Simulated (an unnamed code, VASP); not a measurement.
**One calculation of LiNbO3, two programs**

```
CELL_PARAMETERS angstrom
2.56890 1.48316 4.58956
-2.56890 1.48316 4.58956
0.00000 -2.96631 4.58956
ATOMIC_POSITIONS crystal
Li 0.75000 0.75000 0.75000
Li 0.25000 0.25000 0.25000
Nb 0.50000 0.50000 0.50000
Nb 0.00000 0.00000 0.00000
O 0.62416 0.87584 0.25000
O 0.25000 0.62416 0.87584
O 0.87584 0.25000 0.62416
O 0.75000 0.37584 0.12416
O 0.37584 0.12416 0.75000
O 0.12416 0.75000 0.37584
```

Change from the starting cell: z stretched by +2 %, ions relaxed.

Alike in both runs: functional PBE; k mesh 7 × 7 × 7; occupations fermi-dirac, width 0.02 eV; no spin polarisation.

The unnamed code relaxed the structure, and its values are those at the end. VASP's run is a single point on that final structure, the one shown.

```csv
,VASP,unnamed code
version,VASP 6.6.1,unnamed code
potentials or method,"VASP PAW PBE potentials, release 64 (Li_sv, Nb_sv, O)","plane-wave PAW, scalar-relativistic"
plane-wave cutoff (eV),520,420
valence electrons in the cell,68,68
```

The unnamed code gave:

* gap on the k mesh at the Fermi level (eV): 2.61
* rms of the force components (eV/Å): 0.000

Q: Which values does VASP return?

A: gap on the k mesh at the Fermi level (eV): 2.60; rms of the force components (eV/Å): 0.012.

The unnamed code's warnings: stress scf threshold loose.

Noted on VASP's run: the cutoff is under 1.25 times that of the potentials, so the pressure is a little rough.

Cost of the runs:

|  | unnamed code | VASP |
| --- | --- | --- |
| wall time | 6.1 s | not given |
| run on | 4 threads | 1 core |
| processor | Intel Xeon Platinum 8488C (Sapphire Rapids) | Intel Xeon Platinum 8375C (Ice Lake) |
| launch command | `dft run input.yaml --threads 4 --pin off --max-ram 8192MiB --backend cpu --events-out ev --progress --plain --runs-dir out` | `mpirun -np 1 vasp_std > vasp.out` |

Each time is that of a single run on a shared host, so it is rough. The unnamed code's time covers its whole relaxation, of 3 steps. The unnamed code was a development build. These times show the scale of the cost.
